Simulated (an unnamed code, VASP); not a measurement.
IrRu5: VASP beside the unnamed code

Contents of INCAR:

```
SYSTEM = IrRu5
ALGO = Normal
EDIFF = 1E-6
ENCUT = 500
GGA = PE
GGA_COMPAT = .FALSE.
ISIF = 2
ISMEAR = 0
ISPIN = 2
LASPH = .TRUE.
LCHARG = .FALSE.
LMAXMIX = 4
LORBIT = 11
LREAL = .FALSE.
LWAVE = .FALSE.
MAGMOM = 1 1 1 1 1 1
NBANDS = 52
NELM = 200
PREC = Accurate
SIGMA = 0.1
```

KPOINTS

```
k-points
0
G
  6 6 2
  0 0 0
```

POSCAR

```
IrRu5
1.0
    2.7116136412      0.0000000000      0.0000000000
    0.0000000000      2.7116136412      0.0000000000
    0.0000000000      0.0000000000     11.4054499623
Ru Ir
5 1
Direct
    0.0000000000      0.0000000000      0.8332559874
    0.5000000000      0.5000000000      0.0000000000
    0.0000000000      0.0000000000      0.1667440126
    0.5000000000      0.5000000000      0.3309612478
    0.5000000000      0.5000000000      0.6690387522
    0.0000000000      0.0000000000      0.5000000000
```

Input for the unnamed code:

```yaml
crystal:
  lattice:
    - [2.7116136412, 0.0, 0.0]
    - [0.0, 2.7116136412, 0.0]
    - [0.0, 0.0, 11.4054499623]
  atoms:
    - { symbol: Ru, position: [0.0, 0.0, 0.8332559874], spin: 1.0 }
    - { symbol: Ru, position: [0.5, 0.5, 0.0], spin: 1.0 }
    - { symbol: Ru, position: [0.0, 0.0, 0.1667440126], spin: 1.0 }
    - { symbol: Ru, position: [0.5, 0.5, 0.3309612478], spin: 1.0 }
    - { symbol: Ru, position: [0.5, 0.5, 0.6690387522], spin: 1.0 }
    - { symbol: Ir, position: [0.0, 0.0, 0.5], spin: 1.0 }
basis:
  ecutwfc: 420
kpoints:
  mp_grid: { grid: [6, 6, 2] }
hamiltonian:
  xc: pbe
scf:
  occupations: { method: gaussian, width: 0.1 }
  lower_state_search: "off"
output:
  forces: true
  stress: true
  eigenvalues: true
  populations: true
magnetization:
  spin_polarized: true
```

Alike in both runs: task single point; functional PBE; k mesh 6 × 6 × 2; occupations gaussian, width 0.1 eV; collinear spin.

|  | VASP | unnamed code |
| --- | --- | --- |
| version | VASP 6.6.1 | unnamed code |
| potentials or method | VASP PAW PBE potentials, release 64 (Ru_pv, Ir) | scalar-relativistic, plane waves, PAW |
| plane-wave cutoff (eV) | 500 | 420 |
| valence electrons in the cell | 79 | 97 |

```csv
,VASP,unnamed code,unnamed code less VASP
gap on the k mesh at the Fermi level (eV),none,none,-
pressure (GPa),-0.2,-0.2,0.00
rms of the force components (eV/Å),0.007,0.003,-0.0043
net moment per atom (μB),0.00,0.00,0.000
```

Atom by atom the forces differ by 0.006 eV/Å (rms over components). A gap of «none» marks a metal or a gap that the smearing closes. VASP's potentials hold 79 valence electrons a cell and the unnamed code's 97, so a difference there can come from the potentials and not from the codes. The unnamed code's warnings: seeded moment not kept.

The k mesh is coarse, so the values compare programs but aren't converged. Neither program's run includes spin-orbit coupling.

Time and hardware:

|  | VASP | unnamed code |
| --- | --- | --- |
| wall time | not given | 49 s |
| run on | 1 core | 1 thread |
| processor | AMD EPYC 9755 | Intel Xeon at 2.5 GHz (Skylake/Cascade Lake) |
| launch command | `mpirun -np 1 vasp_std > vasp.out` | `dft run input.yaml --threads 1 --pin off --max-ram 2560MiB --backend cpu --events-out ev --progress --plain --runs-dir out` |

Each run was timed once on a host shared with other jobs, which can slow it. A run may also have computed things that aren't shown. The unnamed code was a development build. These times show the scale of the cost.
